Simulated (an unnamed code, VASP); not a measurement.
**One calculation of KF, two programs**

```
K F
1.0
     0.00000    2.92298    2.92298
     2.92298    0.00000    2.92298
     2.92298    2.92298    0.00000
K F
1 1
Direct
  0.00000 0.00000 0.00000
  0.50000 0.50000 0.50000
```

Alike in both runs: task single point; functional PBEsol; k mesh 6 × 6 × 6; occupations gaussian, width 0.1 eV; no spin polarisation.

|  | VASP | unnamed code |
| --- | --- | --- |
| version | VASP 6.6.1 | unnamed code |
| potentials or method | VASP PAW PBE potentials, release 64 (K_sv, F) | scalar-relativistic, plane waves, PAW |
| plane-wave cutoff (eV) | 600 | 420 |
| valence electrons in the cell | 16 | 16 |

VASP gave:

| Property | Result |
| --- | --- |
| gap on the k mesh at the Fermi level (eV) | 4.90 |
| least direct gap on the mesh (eV) | 4.90 |
| pressure (GPa) | -4.8 |

Q: Which values does the unnamed code return?

A: gap on the k mesh at the Fermi level (eV): 4.91; least direct gap on the mesh (eV): 4.91; pressure (GPa): -4.7.

VASP's potentials were made for PBE, not for PBEsol. The functional is the same, so the differences come from potentials, cutoffs and numerics.
